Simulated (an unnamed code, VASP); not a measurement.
# TiSn3O8: VASP beside the unnamed code

INCAR

```
PREC = Accurate
ENCUT = 520
EDIFF = 1E-6
ISMEAR = 0
SIGMA = 0.02
LREAL = F
LASPH = T
NELM = 100
ALGO = Normal
ISIF = 2
LWAVE = F
LCHARG = F
GGA = PS
NBANDS = 63
```

KPOINTS

```
regular mesh
0
Gamma
  6 6 4
```

Contents of POSCAR:

```
TiSn3O8
1.0
    3.3756099922     -3.3811450153      0.0000000000
    3.3756099922      3.3811450153      0.0000000000
    0.0000000000      0.0000000000      6.3606843753
Ti Sn O
1 3 8
Direct
    0.5000000000      0.5000000000      0.0000000000
    0.5000000000      0.5000000000      0.5000000000
    0.0000000000      0.0000000000      0.7546795806
    0.0000000000      0.0000000000      0.2453204194
    0.2030526907      0.2030526907      0.0000000000
    0.1937833285      0.1937833285      0.5000000000
    0.7969473093      0.7969473093      0.0000000000
    0.8062166715      0.8062166715      0.5000000000
    0.6896270284      0.3103729716      0.7616384517
    0.6896270284      0.3103729716      0.2383615483
    0.3103729716      0.6896270284      0.7616384517
    0.3103729716      0.6896270284      0.2383615483
```

Input for the unnamed code:

```yaml
crystal:
  lattice:
    - [3.3756099922, -3.3811450153, 0.0]
    - [3.3756099922, 3.3811450153, 0.0]
    - [0.0, 0.0, 6.3606843753]
  atoms:
    - { symbol: Ti, position: [0.5, 0.5, 0.0] }
    - { symbol: Sn, position: [0.5, 0.5, 0.5] }
    - { symbol: Sn, position: [0.0, 0.0, 0.7546795806] }
    - { symbol: Sn, position: [0.0, 0.0, 0.2453204194] }
    - { symbol: O, position: [0.2030526907, 0.2030526907, 0.0] }
    - { symbol: O, position: [0.1937833285, 0.1937833285, 0.5] }
    - { symbol: O, position: [0.7969473093, 0.7969473093, 0.0] }
    - { symbol: O, position: [0.8062166715, 0.8062166715, 0.5] }
    - { symbol: O, position: [0.6896270284, 0.3103729716, 0.7616384517] }
    - { symbol: O, position: [0.6896270284, 0.3103729716, 0.2383615483] }
    - { symbol: O, position: [0.3103729716, 0.6896270284, 0.7616384517] }
    - { symbol: O, position: [0.3103729716, 0.6896270284, 0.2383615483] }
basis:
  ecutwfc: 420
kpoints:
  mp_grid: { grid: [6, 6, 4] }
  band_path:
    path:
      - [[0.0, 0.0, 0.0], [-0.5, 0.5, 0.0], [-0.49918216, 0.50081784, 0.0]]
      - [[0.49918216, 0.49918216, 0.0], [0.0, 0.0, 0.0], [0.0, 0.0, 0.5], [0.49918216, 0.49918216, 0.5]]
      - [[-0.49918216, 0.50081784, 0.5], [-0.5, 0.5, 0.5], [-0.5, 0.5, 0.0]]
      - [[0.0, 0.0, 0.0], [0.0, 0.5, 0.0], [0.0, 0.5, 0.5], [0.0, 0.0, 0.5], [-0.5, 0.5, 0.5]]
    npoints: 10
hamiltonian:
  xc: pbesol
scf:
  occupations: { method: gaussian, width: 0.02 }
  n_extra_bands: 30
output:
  forces: true
  stress: true
  eigenvalues: true
  populations: true
  dos: { projected: true, de: 0.02, nscf_kmesh: { grid: [9, 9, 6] } }
  bader: false
```

Alike in both runs: task single point; functional PBEsol; k mesh 6 × 6 × 4; occupations gaussian, width 0.02 eV; no spin polarisation.

|  | VASP | unnamed code |
| --- | --- | --- |
| version | VASP 6.6.1 | unnamed code |
| potentials or method | VASP PAW PBE potentials, release 64 (Ti_sv, Sn_d, O) | scalar-relativistic, plane waves, PAW |
| plane-wave cutoff (eV) | 520 | 420 |
| valence electrons in the cell | 102 | 102 |

|  | VASP | unnamed code | unnamed code less VASP |
| --- | --- | --- | --- |
| gap on the k mesh at the Fermi level (eV) | 1.66 | 1.69 | +0.021 |
| least direct gap on the mesh (eV) | 1.76 | 1.77 | +0.010 |
| pressure (GPa) | -5.4 | -6.0 | -0.57 |
| traceless stress, the component that is largest in VASP (GPa) | -0.43 | -0.62 | -0.192 |
| rms of the force components (eV/Å) | 0.022 | 0.029 | +0.0064 |

VASP's potentials were made for PBE, not for PBEsol. Atom by atom the forces differ by 0.008 eV/Å (rms over components).

Run times:

- unnamed code: 39 s of wall time on 4 threads of an Arm Neoverse V1, started by `dft run input.yaml --threads 4 --pin off --max-ram 8192MiB --backend cpu --events-out ev --progress --plain --runs-dir out`.

Each run was timed once on a host shared with other jobs, which can slow it. A time includes anything else that the run computed. The unnamed code was a development build. These times show the scale of the cost.
